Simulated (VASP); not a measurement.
# BP (scan) (R3m) in VASP: relaxation of the atoms with r2SCAN

Aim: the relaxation of the atoms of BP (scan) with r2SCAN.

Everything below comes from runs of VASP 6.6.1. Logs are shortened: lines on timing, memory, paths and dates and some standing lists are left out, and cuts for length are marked.

### Step 1. The cell of the first run

Symmetry: R3m, No. 160, trigonal system. The conventional cell has a = 3.240 Å, b = 3.240 Å, c = 7.906 Å, α = 90.00°, β = 90.00°, γ = 120.00°. B (site symmetry 3m) has 4 P at 1.98 Å within 2.6 Å. P (site symmetry 3m) has 4 B at 1.98 Å within 2.6 Å.

### Step 2. Relaxation of the atoms, r2SCAN (strained cell)

File POSCAR:

```
BP
1.0
   -0.0058559223      2.2850744763      2.2850744763
    2.2850744763     -0.0058559223      2.2850744763
    2.2850744763      2.2850744763     -0.0058559223
B P
1 1
Direct
   -0.0004066127     -0.0004066127     -0.0004066127
    0.2504066127      0.2504066127      0.2504066127
```

File INCAR.step1:

```
PREC = Accurate
ENCUT = 500
ISMEAR = 0
SIGMA = 0.02
LREAL = False
LASPH = True
NELM = 120
GGA = PE
ALGO = Normal
EDIFF = 1E-5
LWAVE = True
LCHARG = False
GGA_COMPAT = False
IBRION = 2
EDIFFG = -0.01
NELMIN = 4
NSW = 100
```

File INCAR.step2:

```
PREC = Accurate
ENCUT = 500
EDIFF = 1E-7
ISMEAR = 0
SIGMA = 0.02
LREAL = False
LASPH = True
NELM = 120
ALGO = Normal
ISIF = 2
LWAVE = False
LCHARG = False
METAGGA = R2SCAN
LMIXTAU = True
IBRION = 2
NSW = 60
EDIFFG = -0.002
ISTART = 1
GGA_COMPAT = False
NELMIN = 4
```

File KPOINTS:

```
regular mesh
0
Gamma
  9 9 9
```

Potentials or basis: VASP PAW PBE potentials, release 64 (B, P).

Launch:

```sh
> cat potpaw_PBE.64/B/POTCAR potpaw_PBE.64/P/POTCAR > POTCAR
> cp INCAR.step1 INCAR
> mpirun -np 1 vasp_std > vasp.out
> cp INCAR.step2 INCAR
> mpirun -np 1 vasp_std > vasp.out
```

OUTCAR:

```text
PREC = Accurate
   ENCUT = 500
   EDIFF = 1E-7
   ISMEAR = 0
   LREAL = False
   LASPH = True
   NELM = 120
   ISIF = 2
   METAGGA = R2SCAN
   IBRION = 2
   NSW = 60
   EDIFFG = -0.002
   ISTART = 1
   NELMIN = 4

 ion  position               nearest neighbor table
   1  1.000  1.000  1.000-   2 1.98   2 1.98   2 1.98   2 1.98
   2  0.250  0.250  0.250-   1 1.98   1 1.98   1 1.98   1 1.98

  LATTYP: Found a trigonal (rhomboedric) cell.
 ALAT       =     3.2315886211
 COS(alpha) =     0.4974356832

  Lattice vectors:

 A1 = (  -0.0058559223,   2.2850744763,   2.2850744763)
 A2 = (   2.2850744763,  -0.0058559223,   2.2850744763)
 A3 = (   2.2850744763,   2.2850744763,  -0.0058559223)

Analysis of symmetry for initial positions (statically):
=====================================================================
 Subroutine PRICEL returns:
 Original cell was already a primitive cell.

 Routine SETGRP: Setting up the symmetry group for a
 trigonal (rhombohedral) supercell.

 Subroutine GETGRP returns: Found  6 space group operations
 (whereof  6 operations were pure point group operations)
 out of a pool of 12 trial point group operations.

The static configuration has the point symmetry C_3v.

Analysis of symmetry for dynamics (positions and initial velocities):
=====================================================================
 Subroutine PRICEL returns:
 Original cell was already a primitive cell.

 Routine SETGRP: Setting up the symmetry group for a
 trigonal (rhombohedral) supercell.

 Subroutine GETGRP returns: Found  6 space group operations
 (whereof  6 operations were pure point group operations)
 out of a pool of 12 trial point group operations.

The dynamic configuration has the point symmetry C_3v.

 Subroutine INISYM returns: Found  6 space group operations
 (whereof  6 operations are pure point group operations),
 and found     1 'primitive' translations

----------------------------------------------------------------------------------------

                                     Primitive cell

  volume of cell :      23.9551

  direct lattice vectors                    reciprocal lattice vectors
    -0.005855922  2.285074476  2.285074476    -0.217971924  0.218531952  0.218531952
     2.285074476 -0.005855922  2.285074476     0.218531952 -0.217971924  0.218531952
     2.285074476  2.285074476 -0.005855922     0.218531952  0.218531952 -0.217971924

  length of vectors
     3.231588621  3.231588621  3.231588621     0.378185389  0.378185389  0.378185389

  position of ions in fractional coordinates (direct lattice)
     0.999593387  0.999593387  0.999593387
     0.250406613  0.250406613  0.250406613

  ion indices of the primitive-cell ions
   primitive index   ion index
                 1           1
                 2           2

----------------------------------------------------------------------------------------

 KPOINTS: regular mesh

Automatic generation of k-mesh.
 Grid dimensions read from file:
 generate k-points for:    9    9    9

 Generating k-lattice:

  Cartesian coordinates                     Fractional coordinates (reciprocal lattice)
    -0.024219103  0.024281328  0.024281328     0.111111111 -0.000000000 -0.000000000
     0.024281328 -0.024219103  0.024281328    -0.000000000  0.111111111 -0.000000000
     0.024281328  0.024281328 -0.024219103    -0.000000000 -0.000000000  0.111111111

  Length of vectors
     0.042020599  0.042020599  0.042020599

  Shift w.r.t. Gamma in fractional coordinates (k-lattice)
     0.000000000  0.000000000  0.000000000

 Subroutine IBZKPT returns following result:
 ===========================================

 Found     85 irreducible k-points:

 Following reciprocal coordinates:
            Coordinates               Weight
  0.000000  0.000000  0.000000      1.000000
  0.111111  0.000000  0.000000      6.000000
  0.222222 -0.000000 -0.000000      6.000000
  0.333333  0.000000  0.000000      6.000000
  0.444444 -0.000000 -0.000000      6.000000
  0.111111  0.111111 -0.000000      6.000000
[... 16 lines left out ...]
 -0.333333  0.333333  0.000000      6.000000
  0.444444  0.444444  0.000000      6.000000
 [... further k-points ...]
   k-points           NKPTS =     85   k-points in BZ     NKDIM =     85   number of bands    NBANDS=      8
   number of dos      NEDOS =    301   number of ions     NIONS =      2
   total plane-waves  NPLWV =  13824
   dimension x,y,z NGX =    24 NGY =   24 NGZ =   24
   dimension x,y,z NGXF=    48 NGYF=   48 NGZF=   48
   ions per type =               1   1
   NGX,Y,Z   is equivalent  to a cutoff of  12.35, 12.35, 12.35 a.u.
   NGXF,Y,Z  is equivalent  to a cutoff of  24.69, 24.69, 24.69 a.u.
 SYSTEM =  unknown system
   PREC   = accura    normal or accurate (medium, high low for compatibility)
   ISTART =      1    job   : 0-new  1-cont  2-samecut
   ICHARG =      0    charge: 1-file 2-atom 10-const
   ISPIN  =      1    spin polarized calculation?
   LNONCOLLINEAR =      F non collinear calculations
   LSORBIT =      F    spin-orbit coupling
   LASPH  =      T    aspherical Exc in radial PAW
   ENCUT  =  500.0 eV  36.75 Ry    6.06 a.u.   5.89  5.89  5.89*2*pi/ulx,y,z
   NELM   =    120;   NELMIN=  4; NELMDL=  0     # of ELM steps
   EDIFF  = 0.1E-06   stopping-criterion for ELM
   LREAL  =      F    real-space projection
   EDIFFG = -.2E-02   stopping-criterion for IOM
   NSW    =     60    number of steps for IOM
   IBRION =      2    ionic relax: 0-MD 1-quasi-New 2-CG
   NFREE  =      1    steps in history (QN), initial steepest desc. (CG)
   ISIF   =      2    stress and relaxation
   ISYM   =      2    0-nonsym 1-usesym 2-fastsym
   POTIM  = 0.5000    time-step for ionic-motion
   TEBEG  =    0.0;   TEEND  =   0.0 temperature during run
   PSTRESS=    0.0 pullay stress
   NELECT =       8.0000    total number of electrons
   NUPDOWN=      -1.0000    fix difference up-down
   EMIN   =  10.00;   EMAX   =-10.00  energy-range for DOS
   EFERMI =   0.00;   METHOD = LEGACY
   ISMEAR =     0;   SIGMA  =   0.02  broadening in eV -4-tet -1-fermi 0-gaus
   EFERMI_NEDOS =   21; number of points for ismear=-14 and -15
   IALGO  =     38    algorithm
   IMIX   =      4    mixing-type and parameters
     AMIX     =   0.40;   BMIX     =  1.00
     AMIX_MAG =   1.60;   BMIX_MAG =  1.00
  volume/ion in A,a.u.               =      11.98        80.83
  Fermi-wavevector in a.u.,A,eV,Ry     =   1.135810  2.146370 17.552394  1.290065
  Thomas-Fermi vector in A             =   2.272515
   LORBIT       =      0    0 simple, 1 ext, 2 COOP (PROOUT), +10 PAW based schemes
   METAGGA = R2SCAN    functional components
   LHFCALC =     F    Hartree Fock is set to
   AEXX    =    0.0000 exact exchange contribution
   IVDW    =     0    specifies the selected vdW correction
   LEPSILON=     F    determine dielectric tensor
   LRPA    =     F    only Hartree local field effects (RPA)
 conjugate gradient relaxation of ions
 non-spin polarized calculation
 Gauss-broadening in eV      SIGMA  =   0.02
  energy-cutoff  :      500.00
  volume of cell :       23.96
 maximum number of plane-waves:       620
   NGX = 11   NGY = 11   NGZ = 11

--------------------------------------- Ionic step        1  -------------------------------------------

 number of electron       7.9999999 magnetization

 Free energy of the ion-electron system (eV)
  ---------------------------------------------------
  ext. energy  EPLUGINS =         0.00000000
  ---------------------------------------------------
  free energy    TOTEN  =       -17.30005663 eV

  energy without entropy =      -17.30005663  energy(sigma->0) =      -17.30005663

------------------------ aborting loop because EDIFF is reached ----------------------------------------

  FORCE on cell =-STRESS in cart. coord.  units (eV):
  Direction    XX          YY          ZZ          XY          YZ          ZX
  --------------------------------------------------------------------------------------
  -------------------------------------------------------------------------------------
  Total       -0.6969720     -0.6969720     -0.6969720      0.0549863      0.0549863      0.0549863
  in kB      -46.6153102    -46.6153102    -46.6153102      3.6776284      3.6776284      3.6776284
  external PRESSURE =     -46.6153102 kB  Pullay stress =       0.0000000 kB

 VOLUME and BASIS-vectors are now :
 -----------------------------------------------------------------------------
  energy-cutoff  :      500.00
  volume of cell :       23.96
      direct lattice vectors                 reciprocal lattice vectors
    -0.005855922  2.285074476  2.285074476    -0.217971924  0.218531952  0.218531952
     2.285074476 -0.005855922  2.285074476     0.218531952 -0.217971924  0.218531952
     2.285074476  2.285074476 -0.005855922     0.218531952  0.218531952 -0.217971924
[... 37 lines left out ...]
 POSITION                                       TOTAL-FORCE (eV/Angst)
 -----------------------------------------------------------------------------------
      0.00078      0.00078      0.00078        -0.044543     -0.044543     -0.044543
      1.14029      1.14029      1.14029         0.044543      0.044543      0.044543
 -----------------------------------------------------------------------------------
    total drift:                               -0.000012     -0.000012     -0.000012

  FREE ENERGIE OF THE ION-ELECTRON SYSTEM (eV)
  ---------------------------------------------------
  free  energy   TOTEN  =       -17.3001406628 eV

  energy  without entropy=      -17.3001406628  energy(sigma->0) =      -17.30014066

--------------------------------------- Ionic step        3  -------------------------------------------

 number of electron       7.9999999 magnetization

 Free energy of the ion-electron system (eV)
  ---------------------------------------------------
  ext. energy  EPLUGINS =         0.00000000
  ---------------------------------------------------
  free energy    TOTEN  =       -17.30029708 eV

  energy without entropy =      -17.30029708  energy(sigma->0) =      -17.30029708

 E-fermi :   7.2772     XC(G=0): -11.3879

 val. band max:        7.1121446803   @ k =   0.0000   0.0000   0.0000
 cond. band min:       8.5953056561   @ k =   0.4444   0.4444   0.0000
 fundamental gap:      1.4831609758
 Fermi energy:         7.2771549154

 k-point     1 :       0.0000    0.0000    0.0000
  band No.  band energies     occupation
      1      -8.9364      2.00000
      2       7.0841      2.00000
      3       7.0841      2.00000
      4       7.1121      2.00000
      5      10.6751      0.00000
      6      10.6751      0.00000
      7      10.7412      0.00000
      8      14.7063      0.00000

 k-point     2 :       0.1111    0.0000    0.0000
  band No.  band energies     occupation
      1      -8.7080      2.00000
      2       5.4812      2.00000
      3       6.7221      2.00000
      4       6.7451      2.00000
      5      11.1817      0.00000
      6      11.1988      0.00000
      7      11.2518      0.00000
      8      15.3945      0.00000
[... 221 lines left out ...]
 k-point    23 :      -0.3333    0.3333    0.0000
  band No.  band energies     occupation
      1      -4.4084      2.00000
      2      -1.1073      2.00000
      3       0.6418      2.00000
      4       3.9490      2.00000
      5      10.0486      0.00000
      6      15.7712      0.00000
      7      16.1069      0.00000
      8      17.3660      0.00000

 k-point    24 :       0.4444    0.4444    0.0000
  band No.  band energies     occupation
      1      -4.4523      2.00000
      2      -1.2735      2.00000
      3       2.8949      2.00000
      4       2.9366      2.00000
      5       8.5953      0.00000
      6       9.3052      0.00000
      7      19.4703      0.00000
      8      19.4887      0.00000

 [... further k-points ...]
[... 5 lines left out ...]
  --------------------------------------------------------------------------------------
  -------------------------------------------------------------------------------------
  Total       -0.6961428     -0.6961428     -0.6961428      0.0718058      0.0718058      0.0718058
  in kB      -46.5598567    -46.5598567    -46.5598567      4.8025569      4.8025569      4.8025569
  external PRESSURE =     -46.5598567 kB  Pullay stress =       0.0000000 kB

 VOLUME and BASIS-vectors are now :
 -----------------------------------------------------------------------------
  energy-cutoff  :      500.00
  volume of cell :       23.96
      direct lattice vectors                 reciprocal lattice vectors
    -0.005855922  2.285074476  2.285074476    -0.217971924  0.218531952  0.218531952
     2.285074476 -0.005855922  2.285074476     0.218531952 -0.217971924  0.218531952
     2.285074476  2.285074476 -0.005855922     0.218531952  0.218531952 -0.217971924

 POSITION                                       TOTAL-FORCE (eV/Angst)
 -----------------------------------------------------------------------------------
      4.56390      4.56390      4.56390         0.000021      0.000021      0.000021
      1.14147      1.14147      1.14147        -0.000021     -0.000021     -0.000021
 -----------------------------------------------------------------------------------
    total drift:                               -0.000048     -0.000048     -0.000048

  FREE ENERGIE OF THE ION-ELECTRON SYSTEM (eV)
  ---------------------------------------------------
  free  energy   TOTEN  =       -17.3002970757 eV

  energy  without entropy=      -17.3002970757  energy(sigma->0) =      -17.30029708

 reached required accuracy - stopping structural energy minimisation
```

It took 66 s on 1 thread of AMD EPYC 9R45 (Zen 5), shared host; peak memory 0.11 GiB.

Results:

| Quantity | Value |
| --- | --- |
| Free energy | -17.3003 eV |
| Energy gained by relaxing | 0.1 meV/atom |
| Ionic steps | 3 |
| Pressure after relaxing | -4.7 GPa |
| Band gap on the k mesh | 1.48 eV, indirect (least direct gap 3.56 eV) |

Stress tensor (GPa, compression positive):
```
-4.66  0.48  0.48
 0.48 -4.66  0.48
 0.48  0.48 -4.66
```

Step by step:
```
step  energy change (eV)  largest force (eV/Å)  pressure (GPa)
   1              0.0000                0.0946           -4.66
   2             -0.0001                0.0772           -4.65
   3             -0.0002                0.0000           -4.66
```

Final structure:
```xyz
2
Lattice="-0.0059 2.2851 2.2851 2.2851 -0.0059 2.2851 2.2851 2.2851 -0.0059" Properties=species:S:1:pos:R:3 pbc="T T T"
B     4.5639    4.5639    4.5639
P     1.1415    1.1415    1.1415
```

Caveat: the cell differs from its parent crystal (strained cell); the PAW data sets were made with another functional, which shifts forces and pressure a little.
